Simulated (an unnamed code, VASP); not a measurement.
ZnPtC6N6: VASP beside the unnamed code

File INCAR:

```
SYSTEM = ZnPtC6N6
PREC = Accurate
ENCUT = 520
EDIFF = 1E-8
ISMEAR = -1
SIGMA = 0.05
LREAL = .FALSE.
LASPH = .TRUE.
NELM = 80
ALGO = Normal
ISIF = 2
LWAVE = .FALSE.
LCHARG = .FALSE.
GGA = PE
LEFG = .TRUE.
NBANDS = 51
```

The input KPOINTS:

```
regular mesh
0
G
  5 5 5
  0 0 0
```

File POSCAR:

```
ZnPtC6N6
1.0
    0.0000000000      5.2620500000      5.2620500000
    5.2620500000      0.0000000000      5.2620500000
    5.2620500000      5.2620500000      0.0000000000
Zn Pt C N
1 1 6 6
Direct
    0.5000000000      0.5000000000      0.5000000000
    0.0000000000      0.0000000000      0.0000000000
    0.1934000000      0.1934000000      0.8066000000
    0.8066000000      0.8066000000      0.1934000000
    0.8066000000      0.1934000000      0.1934000000
    0.1934000000      0.8066000000      0.8066000000
    0.1934000000      0.8066000000      0.1934000000
    0.8066000000      0.1934000000      0.8066000000
    0.2965000000      0.2965000000      0.7035000000
    0.7035000000      0.7035000000      0.2965000000
    0.7035000000      0.2965000000      0.2965000000
    0.2965000000      0.7035000000      0.7035000000
    0.2965000000      0.7035000000      0.2965000000
    0.7035000000      0.2965000000      0.7035000000
```

Input for the unnamed code:

```yaml
crystal:
  lattice:
    - [0.0, 5.26205, 5.26205]
    - [5.26205, 0.0, 5.26205]
    - [5.26205, 5.26205, 0.0]
  atoms:
    - { symbol: Zn, position: [0.5, 0.5, 0.5] }
    - { symbol: Pt, position: [0.0, 0.0, 0.0] }
    - { symbol: C, position: [0.1934, 0.1934, 0.8066] }
    - { symbol: C, position: [0.8066, 0.8066, 0.1934] }
    - { symbol: C, position: [0.8066, 0.1934, 0.1934] }
    - { symbol: C, position: [0.1934, 0.8066, 0.8066] }
    - { symbol: C, position: [0.1934, 0.8066, 0.1934] }
    - { symbol: C, position: [0.8066, 0.1934, 0.8066] }
    - { symbol: "N", position: [0.2965, 0.2965, 0.7035] }
    - { symbol: "N", position: [0.7035, 0.7035, 0.2965] }
    - { symbol: "N", position: [0.7035, 0.2965, 0.2965] }
    - { symbol: "N", position: [0.2965, 0.7035, 0.7035] }
    - { symbol: "N", position: [0.2965, 0.7035, 0.2965] }
    - { symbol: "N", position: [0.7035, 0.2965, 0.7035] }
kpoints:
  mp_grid: { grid: [5, 5, 5] }
scf:
  occupations: { method: fermi_dirac, width: 0.05 }
hamiltonian:
  xc: pbe
  pseudopotentials: { kind: paw }
output:
  forces: true
  stress: true
  populations: true
  efg:
    quadrupole_moments_barn: { Zn: 0.122, "N": 0.02044 }
    contact_densities: true
```

Alike in both runs: task electric field gradients; functional PBE; k mesh 5 × 5 × 5; occupations fermi-dirac, width 0.05 eV; no spin polarisation.

|  | VASP | unnamed code |
| --- | --- | --- |
| version | VASP 6.6.1 | unnamed code |
| potentials or method | VASP PAW PBE potentials, release 64 (Zn, Pt, C, N) | plane-wave PAW, scalar-relativistic |
| plane-wave cutoff (eV) | 520 | 420 |
| valence electrons in the cell | 76 | 84 |

```csv
,VASP,unnamed code,unnamed code less VASP
gap on the k mesh at the Fermi level (eV),5.10,5.17,+0.064
pressure (GPa),13.4,12.3,-1.12
rms of the force components (eV/Å),6.412,5.810,-0.6019
size of Vzz on the site where it differs most (V/Å²),88.6,71.9,-16.72
```

Atom by atom the forces differ by 0.602 eV/Å (rms over components). VASP's potentials hold 76 valence electrons a cell and the unnamed code's 84, so a difference there can come from the potentials and not from the codes.

Neither program's run includes spin-orbit coupling. Noted on VASP's run: the standard files for N, O and F lose accuracy on very short bonds.

Run times:

|  | VASP | unnamed code |
| --- | --- | --- |
| wall time | not given | 20 s |
| run on | 1 core | 1 thread |
| processor | Intel Xeon Platinum 8259CL (Skylake/Cascade Lake) | Arm Neoverse V1 |
| launch command | `mpirun -np 1 vasp_std > vasp.out` | `dft run input.yaml --threads 1 --pin off --max-ram 3072MiB --backend cpu --events-out ev --progress --plain --runs-dir out` |

Each run was timed once on a host shared with other jobs, which can slow it. A run may also have computed things that aren't shown. The unnamed code was a development build.
